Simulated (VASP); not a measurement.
ZrB:

```
Zr B
1.0
     0.00000    2.23858    2.23858
     2.23858    0.00000    2.23858
     2.23858    2.23858    0.00000
Zr B
1 1
Direct
  0.50000 0.50000 0.50000
  0.00000 0.00000 0.00000
```

Base run:

```yaml
Program: VASP 6.6.1
Functional: r2SCAN
Dispersion: D3(BJ)
Potentials_or_basis: VASP PAW PBE potentials, release 64 (Zr_sv, B)
Cutoff: 550 eV
k_mesh: 7 × 7 × 7
Occupations: tetrahedron
Spin: no spin polarisation
Hubbard_terms: Zr d U = 5.0 eV
```

Its results: band gap on the k mesh zero (an odd number of electrons rules out a gap without spin polarisation); pressure 94.8 GPa.

Question: The run is repeated on the same cell with these changes: dispersion from D3(BJ) to none; hubbard terms from Zr d U = 5.0 eV to none. What comes out?

Answer: Band gap on the k mesh zero (an odd number of electrons rules out a gap without spin polarisation); pressure 76.3 GPa.

Several settings changed at once.

Caveats: the cell stands under pressure; the PAW data sets were made with another functional, which shifts forces and pressure a little; an odd number of electrons without spin polarisation forces a metal; a magnetic or distorted state may lie lower; tetrahedron occupations give inexact forces and stress in metals; three body term missing (at least some runs); U without spin polarisation on a metal has little footing (at least some runs).

Wall times with 2 atoms in the input: r2SCAN single point, 33 s; r2SCAN+D3(BJ)+U single point, 58 s. They ran on one MPI rank of Intel Xeon 8481C. Launch command: `mpirun -np 1 vasp_std > vasp.out`. The times give a sense of scale, and aren't a controlled comparison. The hosts were shared, so the times are rough.
